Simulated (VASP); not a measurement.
# Al15CN16 (a cell with a defect) in VASP: notebook

Al15CN16 (a cell with a defect) is run at these levels: PBE; tasks: single point.

Program: VASP 6.6.1. These are calculated values, not measurements. Logs are shortened: lines on timing, memory, paths and dates and some standing lists are left out, and cuts for length are marked.

### Step 1. The cell of the first run

The cell holds a defect, 32 atoms: a = 6.260 Å, b = 6.260 Å, c = 10.035 Å, α = 90.00°, β = 90.00°, γ = 120.00°.

### Step 2. Single point, PBE, collinear spin

Contents of INCAR:

```
SYSTEM = Al15CN16
PREC = Accurate
ENCUT = 520
EDIFF = 1E-6
ISMEAR = -1
SIGMA = 0.01
LREAL = Auto
LASPH = .True.
NELM = 200
ALGO = Normal
ISIF = 2
LWAVE = .False.
LCHARG = .False.
ISPIN = 2
MAGMOM = 0 0 0 0 0.01 0 0 0 0.01 0 0 0 0 0 0 0.32 0.02 0 0 0.03 0.04 0 0 0 0.04 0 0 0 0.01 0 0 0
LORBIT = 11
NUPDOWN = 1.0
GGA = PE
NBANDS = 90
GGA_COMPAT = .False.
```

Contents of KPOINTS:

```
Automatic mesh
0
Gamma
  1 1 1
  0 0 0
```

Contents of POSCAR:

```
Al15CN16
1.0
    6.2595139128      0.0000000578      0.0000000000
   -3.1297570064      5.4208980350      0.0000000000
    0.0000000000      0.0000000000     10.0348065929
Al C N
15 1 16
Direct
    0.3424383817      0.1578078010      0.2534460897
    0.3263592375      0.1738364247      0.7402187192
    0.1661428636      0.3343099029      1.0024437696
    0.3257457438      0.6536176380      0.2577618601
    0.1639155895      0.8276080172      0.5014554192
    0.3290984996      0.6749467774      0.7477327977
    0.1650744351      0.8352727273      0.9986788351
    0.8468783997      0.1745936885      0.2577841562
    0.6725961239      0.3365695388      0.5014711754
    0.8252744119      0.1713725690      0.7477902367
    0.6650284073      0.3351965560      0.9986610260
    0.8349776970      0.6651308604      0.2499842920
    0.6691943585      0.8309100777      0.5035011713
    0.8286158815      0.6718451526      0.7529996997
    0.6633385197      0.8369938628      1.0041740147
    0.1370413458      0.3626331206      0.5182133044
    0.3715791818      0.1287490061      0.4318692531
    0.1746139705      0.3261716891      0.1915488837
    0.3285027885      0.1717682182      0.9338666530
    0.1550136490      0.3446841226      0.6670354208
    0.2954642671      0.6126809002      0.4556023434
    0.1677367650      0.8237003426      0.1877162653
    0.3299555754      0.6673451442      0.9376383669
    0.1601186848      0.8365795280      0.6908292541
    0.8874271875      0.2051791110      0.4556393709
    0.6764451397      0.3321200788      0.1877395427
    0.8331418696      0.1703945047      0.9377072853
    0.6635269236      0.3404748158      0.6908708754
    0.8326603421      0.6677540352      0.4397179153
    0.6658045911      0.8344568481      0.1988682041
    0.8283442157      0.6718936507      0.9420680544
    0.6635576602      0.8371668246      0.6906515036
```

Potentials or basis: VASP PAW PBE potentials, release 64 (Al, C, N).

Run with:

```bash
$ cat potpaw_PBE.64/Al/POTCAR potpaw_PBE.64/C/POTCAR potpaw_PBE.64/N/POTCAR > POTCAR
$ mpirun -np 1 vasp_gam > vasp.out
```

OUTCAR:

```text
SYSTEM = Al15CN16
   PREC = Accurate
   ENCUT = 520
   EDIFF = 1E-6
   ISMEAR = -1
   LREAL = Auto
   LASPH = .True.
   NELM = 200
   ISIF = 2
   ISPIN = 2
   LORBIT = 11
   NUPDOWN = 1.0
   GGA = PE

 ion  position               nearest neighbor table
   1  0.342  0.158  0.253-  17 1.82  18 1.93  26 1.93  22 1.93   5 3.07   9 3.07   7 3.10  11 3.10
                             4 3.11   8 3.11  12 3.13  12 3.13   8 3.16   4 3.16   3 3.16
   2  0.326  0.174  0.740-  28 1.89  24 1.89  19 1.94  20 2.00   9 3.04   5 3.04   6 3.13  10 3.13
                            10 3.13  14 3.13   6 3.13  14 3.13   3 3.15   7 3.18  11 3.18
   3  0.166  0.334  0.002-  19 1.89  18 1.90  27 1.92  23 1.92   4 3.09   8 3.09  11 3.12   7 3.12
                            15 3.13  15 3.13   7 3.14  11 3.14   6 3.15   2 3.15  10 3.15   1 3.16
   4  0.326  0.654  0.258-  18 1.90  22 1.91  30 1.94  21 2.00   8 3.00   5 3.05  13 3.09   3 3.09
                             1 3.11  12 3.11  15 3.14  12 3.15   1 3.16   7 3.19   8 3.26
   5  0.164  0.828  0.501-  17 1.81  29 1.90  24 1.90  21 1.95   6 3.01   2 3.04   4 3.05   1 3.07
                             9 3.07  12 3.09  13 3.11  14 3.11  13 3.15   9 3.18
   6  0.329  0.675  0.748-  24 1.88  32 1.90  23 1.91  20 1.97   5 3.01  13 3.07   7 3.07  10 3.11
                            14 3.12   2 3.13   2 3.13  14 3.14  15 3.15  10 3.15   3 3.15
   7  0.165  0.835  0.999-  22 1.90  23 1.91  31 1.91  19 1.94  14 3.07   6 3.07  12 3.09   1 3.10
                            15 3.11   3 3.12  11 3.13  11 3.13   3 3.14  15 3.15   2 3.18   4 3.19
   8  0.847  0.175  0.258-  18 1.90  26 1.91  30 1.94  25 2.00   4 3.00   9 3.05  13 3.09   3 3.09
                             1 3.11  12 3.11  15 3.14  12 3.15   1 3.16  11 3.20   4 3.26
   9  0.673  0.337  0.501-  17 1.81  29 1.90  28 1.90  25 1.95  10 3.01   2 3.04   8 3.05   1 3.07
                             5 3.07  12 3.09  13 3.11  14 3.11  13 3.15   5 3.18
  10  0.825  0.171  0.748-  28 1.88  32 1.90  27 1.91  20 1.96   9 3.01  13 3.07  11 3.07   6 3.11
                            14 3.12   2 3.13   2 3.13  14 3.14  15 3.15   6 3.15   3 3.15
  11  0.665  0.335  0.999-  26 1.90  27 1.91  31 1.91  19 1.94  14 3.07  10 3.07  12 3.09   1 3.10
                            15 3.11   3 3.12   7 3.13   7 3.13   3 3.14  15 3.15   2 3.18   8 3.20
  12  0.835  0.665  0.250-  29 1.90  30 1.91  22 1.91  26 1.91   9 3.09   5 3.09  15 3.09  11 3.09
                             7 3.09   8 3.11   4 3.11  13 3.11   1 3.13   1 3.13   4 3.15   8 3.15
  13  0.669  0.831  0.504-  32 1.88  29 1.88  21 2.09  25 2.09  14 3.04   6 3.07  10 3.07   4 3.09
                             8 3.09   9 3.11   5 3.11  12 3.11   5 3.15   9 3.15
  14  0.829  0.672  0.753-  32 1.90  31 1.90  28 1.90  24 1.90  13 3.04   7 3.07  11 3.07  15 3.09
                             9 3.11   5 3.11  10 3.12   6 3.12   2 3.13   2 3.13   6 3.14  10 3.14
  15  0.663  0.837  0.004-  31 1.89  27 1.93  23 1.93  30 1.95  12 3.09  14 3.09  11 3.11   7 3.11
                             3 3.13   3 3.13   4 3.14   8 3.14   7 3.15  11 3.15  10 3.15   6 3.15
  16  0.137  0.363  0.518-  25 1.51  20 1.51  21 1.51
  17  0.372  0.129  0.432-   9 1.81   5 1.81   1 1.82
  18  0.175  0.326  0.192-   4 1.90   8 1.90   3 1.90   1 1.93
  19  0.329  0.172  0.934-   3 1.89   7 1.94  11 1.94   2 1.94
  20  0.155  0.345  0.667-  16 1.51  10 1.96   6 1.97   2 2.00
  21  0.295  0.613  0.456-  16 1.51   5 1.95   4 2.00  13 2.09
  22  0.168  0.824  0.188-   7 1.90  12 1.91   4 1.91   1 1.93
  23  0.330  0.667  0.938-   7 1.91   6 1.91   3 1.92  15 1.93
  24  0.160  0.837  0.691-   6 1.88   2 1.89   5 1.90  14 1.90
  25  0.887  0.205  0.456-  16 1.51   9 1.95   8 2.00  13 2.09
  26  0.676  0.332  0.188-  11 1.90  12 1.91   8 1.91   1 1.93
  27  0.833  0.170  0.938-  11 1.91  10 1.91   3 1.92  15 1.93
  28  0.664  0.340  0.691-  10 1.88   2 1.89  14 1.90   9 1.90
  29  0.833  0.668  0.440-  13 1.88   9 1.90   5 1.90  12 1.90
  30  0.666  0.834  0.199-  12 1.91   4 1.94   8 1.94  15 1.95
  31  0.828  0.672  0.942-  15 1.89  14 1.90  11 1.91   7 1.91
  32  0.664  0.837  0.691-  13 1.88  14 1.90  10 1.90   6 1.90

  LATTYP: Found a hexagonal cell.
 ALAT       =     6.2595139128
 C/A-ratio  =     1.6031287306

  Lattice vectors:

 A1 = (   6.2595139128,   0.0000000578,   0.0000000000)
 A2 = (  -3.1297570064,   5.4208980350,   0.0000000000)
 A3 = (   0.0000000000,   0.0000000000,  10.0348065929)

Analysis of symmetry for initial positions (statically):
=====================================================================
 Subroutine PRICEL returns:
 Original cell was already a primitive cell.

 Routine SETGRP: Setting up the symmetry group for a
 hexagonal supercell.

 Subroutine GETGRP returns: Found  1 space group operations
 (whereof  1 operations were pure point group operations)
 out of a pool of 24 trial point group operations.

[... 31 lines left out ...]
     AMIX     =   0.40;   BMIX     =  1.00
     AMIX_MAG =   1.60;   BMIX_MAG =  1.00
  volume/ion in A,a.u.               =      10.64        71.81
  Fermi-wavevector in a.u.,A,eV,Ry     =   1.184580  2.238532 19.092105  1.403230
  Thomas-Fermi vector in A             =   2.320791
   LORBIT       =     11    0 simple, 1 ext, 2 COOP (PROOUT), +10 PAW based schemes
   GGA     = PE    functional components
   LHFCALC =     F    Hartree Fock is set to
   AEXX    =    0.0000 exact exchange contribution
   IVDW    =     0    specifies the selected vdW correction
   LEPSILON=     F    determine dielectric tensor
   LRPA    =     F    only Hartree local field effects (RPA)
 spin polarized calculation
  energy-cutoff  :      520.00
  volume of cell :      340.50
 maximum number of plane-waves:      4582
 NGX is ok and might be reduce to    48

 number of electron     129.0000000 magnetization       0.9999969

 Free energy of the ion-electron system (eV)
  ---------------------------------------------------
  ext. energy  EPLUGINS =         0.00000000
  ---------------------------------------------------
  free energy    TOTEN  =      -227.40989548 eV

  energy without entropy =     -227.40989548  energy(sigma->0) =     -227.40989548

 E-fermi :   6.5810     XC(G=0): -10.7369

 val. band max:        8.4664512022   @ k =   0.0000   0.0000   0.0000
 cond. band min:       9.4995290177   @ k =   0.0000   0.0000   0.0000
 fundamental gap:      1.0330778154
 Fermi energy:         8.7801116929

 spin component 1

 k-point     1 :       0.0000    0.0000    0.0000
  band No.  band energies     occupation
      1     -10.7660      1.00000
      2      -8.8436      1.00000
      3      -8.4806      1.00000
      4      -7.9530      1.00000
      5      -7.7774      1.00000
      6      -7.5558      1.00000
[... 68 lines left out ...]
     75      11.6220      0.00000
     76      11.8132      0.00000
 Fermi energy:         6.5809773153

 spin component 2

 k-point     1 :       0.0000    0.0000    0.0000
  band No.  band energies     occupation
      1     -10.5471      1.00000
      2      -8.8237      1.00000
      3      -8.4430      1.00000
      4      -7.9281      1.00000
      5      -7.6898      1.00000
      6      -7.5151      1.00000
[... 68 lines left out ...]
     75      11.6294      0.00000
     76      11.8833      0.00000
 [bands above 76 left out]

------------------------ aborting loop because EDIFF is reached ----------------------------------------

  FORCE on cell =-STRESS in cart. coord.  units (eV):
  Direction    XX          YY          ZZ          XY          YZ          ZX
  --------------------------------------------------------------------------------------
  -------------------------------------------------------------------------------------
  Total        6.2427581      1.4224634    -23.2592137     -4.1379678      2.6034568     -4.5059672
  in kB       29.3742128      6.6931542   -109.4421850    -19.4704877     12.2501134    -21.2020448
  external PRESSURE =     -24.4582727 kB  Pullay stress =       0.0000000 kB

 VOLUME and BASIS-vectors are now :
 -----------------------------------------------------------------------------
  energy-cutoff  :      520.00
  volume of cell :      340.50
      direct lattice vectors                 reciprocal lattice vectors
     6.259513913  0.000000058  0.000000000     0.159756813  0.092235641  0.000000000
    -3.129757006  5.420898035  0.000000000    -0.000000002  0.184471279  0.000000000
     0.000000000  0.000000000 10.034806593     0.000000000  0.000000000  0.099653141

 POSITION                                       TOTAL-FORCE (eV/Angst)
 -----------------------------------------------------------------------------------
      1.64960      0.85546      2.54328         0.128927     -0.074004     -0.629568
      1.49878      0.94235      7.42795         0.266472     -0.156750     -0.230752
     -0.00634      1.81226      0.02452        -0.092011      0.053164     -0.385780
     -0.00665      3.54319      2.58659         0.099051      0.028102     -0.462920
     -1.56418      4.48638      5.03201         0.149013      0.060643     -0.315785
     -0.05242      3.65882      7.50335         0.070858      0.077263     -0.383146
[... 24 lines left out ...]
      3.08217      3.64227      9.45347         0.047944     -0.025116      0.498207
      1.53342      4.53820      6.93055        -0.091018      0.032584      0.348392
 -----------------------------------------------------------------------------------
    total drift:                               -0.001682     -0.004268      0.010367

  FREE ENERGIE OF THE ION-ELECTRON SYSTEM (eV)
  ---------------------------------------------------
  free  energy   TOTEN  =      -227.4098954772 eV

  energy  without entropy=     -227.4098954772  energy(sigma->0) =     -227.40989548

 total charge

# of ion       s       p       d       tot
------------------------------------------
    1        0.344   0.440   0.000   0.784
    2        0.338   0.416   0.000   0.754
    3        0.343   0.438   0.000   0.782
    4        0.335   0.416   0.000   0.751
    5        0.355   0.448   0.000   0.803
    6        0.345   0.433   0.000   0.778
[... 24 lines left out ...]
   31        1.193   2.682   0.000   3.876
   32        1.197   2.685   0.000   3.882
--------------------------------------------------
tot         25.064  50.482   0.000  75.545

 magnetization (x)

# of ion       s       p       d       tot
------------------------------------------
    1        0.000   0.000   0.000   0.000
    2        0.002   0.002   0.000   0.004
    3       -0.000  -0.000   0.000  -0.000
    4        0.000   0.001   0.000   0.001
    5        0.004   0.006   0.000   0.010
    6        0.001   0.003   0.000   0.005
[... 24 lines left out ...]
   31        0.001  -0.000   0.000   0.001
   32        0.001  -0.001   0.000  -0.000
--------------------------------------------------
tot          0.119   0.439   0.000   0.558
```

It took 2.1 min on 1 thread of Intel Xeon 8481C, shared host; peak memory 0.56 GiB.

Results:

| Quantity | Value |
| --- | --- |
| Free energy | -227.4099 eV |
| Pressure | -2.4 GPa |
| Largest force | 1.243 eV/Å |
| Net moment | 1.00 μB per cell |
| Site moments | Al +0.00, -0.00, +0.01 (each value once); C +0.38; N +0.02, -0.00, +0.00, +0.03, +0.04, +0.01 (each value once) μB |
| Valence electrons inside the program's atomic spheres | Al 0.78, 0.75, 0.80, 0.77, 0.72, 0.76 (each value once); C 2.30; N 3.85, 3.87, 3.83, 3.79, 3.86, 3.88, 3.80, 3.84 (each value once) |

Forces in eV/Å, atoms in the order of the input:
```
Al   0.129 -0.074 -0.630
Al   0.266 -0.157 -0.231
Al  -0.092  0.053 -0.386
Al   0.099  0.028 -0.463
Al   0.149  0.061 -0.316
Al   0.071  0.077 -0.383
Al  -0.159 -0.023 -0.413
Al   0.023 -0.099 -0.469
Al   0.020 -0.160 -0.311
Al  -0.037 -0.101 -0.383
Al  -0.057  0.144 -0.406
Al   0.137 -0.084 -0.581
Al  -0.336  0.198 -0.309
Al   0.100 -0.056 -0.388
Al  -0.037  0.023 -0.538
C   -0.489  0.322 -0.478
N    1.042 -0.610  0.298
N   -0.060  0.014  0.320
N    0.172 -0.099  0.254
N   -0.041  0.046 -0.423
N    0.073 -0.349  0.836
N   -0.204  0.009  0.379
N    0.132 -0.086  0.440
N   -0.178  0.129  0.481
N    0.348  0.074  0.819
N   -0.111  0.195  0.373
N    0.129 -0.067  0.435
N   -0.185  0.078  0.480
N   -0.610  0.354  0.364
N   -0.252  0.153  0.779
N    0.048 -0.025  0.498
N   -0.091  0.033  0.348
```

Caveat: the k points lie up to 1.16 Å⁻¹ apart, too coarse for converged energies, forces and pressures; the total moment is fixed, so each spin has its own Fermi level and the state may be an excited one.

### Step 3. Single point, PBE

Contents of INCAR:

```
SYSTEM = Al15CN16
  ALGO = Normal
  EDIFF = 1E-6
  ENCUT = 520
  GGA = PE
  GGA_COMPAT = .FALSE.
  ISIF = 2
  ISMEAR = -1
  LASPH = .TRUE.
  LCHARG = .TRUE.
  LELF = .TRUE.
  LREAL = Auto
  LVHAR = .TRUE.
  LWAVE = .FALSE.
  NBANDS = 86
  NELECT = 130.0
  NELM = 120
  PREC = Accurate
  SIGMA = 0.01
```

Contents of KPOINTS:

```
k-points
0
G
  1 1 1
  0 0 0
```

Contents of POSCAR:

```
Al15CN16
1.0
    6.2595139128      0.0000000578      0.0000000000
   -3.1297570064      5.4208980350      0.0000000000
    0.0000000000      0.0000000000     10.0348065929
Al C N
15 1 16
Direct
    0.3443453673      0.1568368848      0.2492502224
    0.3176655253      0.1821750087      0.7375268540
    0.1628090089      0.3380233111      1.0040095518
    0.3274482041      0.6627560283      0.2639958780
    0.1663651849      0.8248097038      0.4992216665
    0.3230538285      0.6780606907      0.7464312143
    0.1612160645      0.8379999567      0.9964426592
    0.8388917830      0.1739585151      0.2638135645
    0.6759450758      0.3343184945      0.4990891253
    0.8216319988      0.1769445100      0.7466287811
    0.6626208387      0.3393664436      0.9965418948
    0.8328754230      0.6681078729      0.2483100136
    0.6629751131      0.8366255311      0.5003392913
    0.8237694484      0.6765499509      0.7488495987
    0.6601497081      0.8402992687      1.0032841456
    0.1648557597      0.3327133814      0.5176811947
    0.4179358453      0.0826540215      0.4110921882
    0.1731278464      0.3290648690      0.1942352646
    0.3254912530      0.1751714133      0.9339371292
    0.1487875785      0.3505461996      0.6784468889
    0.2976265017      0.6051085974      0.4593202856
    0.1617804542      0.8228114940      0.1832920486
    0.3270856515      0.6715230512      0.9374576229
    0.1572247826      0.8444383892      0.6888658249
    0.8949894467      0.2035825922      0.4593304460
    0.6783120422      0.3390410700      0.1833461798
    0.8293021016      0.1734338280      0.9375342268
    0.6554664058      0.3430172163      0.6886953464
    0.8313256434      0.6690348865      0.4383737204
    0.6650983374      0.8367060945      0.1958899356
    0.8248175958      0.6753857183      0.9381566939
    0.6584708924      0.8417792664      0.6902581493
```

Potentials or basis: VASP PAW PBE potentials, release 64 (Al, C, N).

Run with:

```bash
$ cat potpaw_PBE.64/Al/POTCAR potpaw_PBE.64/C/POTCAR potpaw_PBE.64/N/POTCAR > POTCAR
$ mpirun -np 1 vasp_gam > vasp.out
```

It took 69 s on 1 thread of Intel Xeon 8481C, shared host; peak memory 0.41 GiB.

The run converged. Its results:

```yaml
Free_energy: -218.7402 eV
Largest_force: 1.357 eV/Å
```

Forces on the atoms (eV/Å):
```
Al  -0.011  0.000 -0.864
Al   0.237 -0.123 -0.171
Al  -0.105  0.064 -0.484
Al   0.055 -0.062 -0.539
Al   0.095 -0.081 -0.088
Al   0.003 -0.018 -0.324
Al  -0.172 -0.069 -0.473
Al   0.084 -0.013 -0.532
Al   0.092 -0.056 -0.065
Al   0.019  0.015 -0.332
Al  -0.015  0.169 -0.484
Al   0.171 -0.096 -0.651
Al  -0.272  0.176 -0.254
Al   0.177 -0.118 -0.280
Al  -0.012  0.018 -0.544
C   -0.756  0.554  0.025
N    1.106 -0.641  0.457
N    0.067 -0.073  0.496
N    0.192 -0.116  0.335
N    0.031 -0.020 -0.133
N    0.389  0.095  0.458
N   -0.237  0.043  0.357
N    0.139 -0.062  0.478
N   -0.149  0.127  0.290
N    0.136 -0.481  0.441
N   -0.162  0.191  0.356
N    0.097 -0.085  0.486
N   -0.181  0.065  0.303
N   -0.721  0.442  0.276
N   -0.248  0.120  0.936
N    0.025 -0.001  0.332
N   -0.073  0.034  0.193
```

Levels at points of the mesh, in eV from the Fermi level:
| k point | band 63 | band 64 | band 65 | band 66 | band 67 | band 68 |
| --- | --- | --- | --- | --- | --- | --- |
| (0.00, 0.00, 0.00) | -2.54 | -2.45 | -0.25 | 1.41 | 2.15 | 2.23 |

Caveat: the k points lie up to 1.16 Å⁻¹ apart, too coarse for converged energies, forces and pressures; the cell carries a net charge on a neutralising background, which shifts energy and pressure; the cell is charged against a uniform background, so pressure and absolute levels hang on convention.

### Step 4. Single point, PBE

Contents of INCAR:

```
  PREC = Accurate
  ENCUT = 520
  EDIFF = 1E-6
  ISMEAR = -1
  SIGMA = 0.01
  LREAL = Auto
  LASPH = True
  NELM = 120
  ALGO = Normal
  ISIF = 2
  LWAVE = False
  LCHARG = True
  GGA = PE
  LELF = True
  LVHAR = True
  NBANDS = 86
  NELECT = 130.0
  GGA_COMPAT = False
```

Contents of KPOINTS:

```
Automatic mesh
0
Gamma
  2 2 2
  0.5 0.5 0.5
```

POSCAR is that of step 3.

Run with:

```bash
$ cat potpaw_PBE.64/Al/POTCAR potpaw_PBE.64/C/POTCAR potpaw_PBE.64/N/POTCAR > POTCAR
$ mpirun -np 1 vasp_std > vasp.out
```

It took 20 min on 1 thread of Oxide Virtual Turin-like, shared host; peak memory 0.52 GiB.

The run converged. Its results:

| Quantity | Value |
| --- | --- |
| Free energy | -227.2648 eV |
| Largest force | 0.689 eV/Å |

Forces in eV/Å, atoms in the order of the input:
```
Al   0.061 -0.044 -0.256
Al   0.143 -0.069 -0.038
Al  -0.109  0.067 -0.092
Al   0.110 -0.037 -0.070
Al   0.008 -0.055 -0.036
Al   0.085 -0.068 -0.085
Al  -0.125  0.020 -0.124
Al   0.093 -0.074 -0.060
Al   0.031  0.007 -0.015
Al   0.099 -0.032 -0.093
Al  -0.068  0.083 -0.133
Al   0.103 -0.059 -0.132
Al  -0.175  0.121 -0.151
Al   0.122 -0.085 -0.082
Al  -0.094  0.063 -0.094
C   -0.405  0.329 -0.166
N    0.565 -0.331  0.216
N   -0.076  0.006  0.059
N    0.170 -0.103  0.074
N   -0.055  0.037 -0.046
N    0.083 -0.026  0.147
N   -0.130  0.101  0.174
N    0.161 -0.094  0.085
N   -0.166  0.087  0.077
N    0.085 -0.134  0.139
N   -0.157  0.081  0.173
N    0.132 -0.088  0.092
N   -0.152  0.098  0.094
N   -0.128  0.098  0.146
N   -0.193  0.085  0.105
N    0.142 -0.065  0.065
N   -0.157  0.082  0.027
```

Levels at points of the mesh, in eV from the Fermi level:
```csv
k point,band 63,band 64,band 65,band 66,band 67,band 68
"(0.25, 0.25, 0.25)",-3.27,-2.82,-0.25,2.20,2.41,2.57
```

Caveat: the k points lie up to 0.58 Å⁻¹ apart; the cell carries a net charge on a neutralising background, which shifts energy and pressure; the cell is charged against a uniform background, so pressure and absolute levels hang on convention.
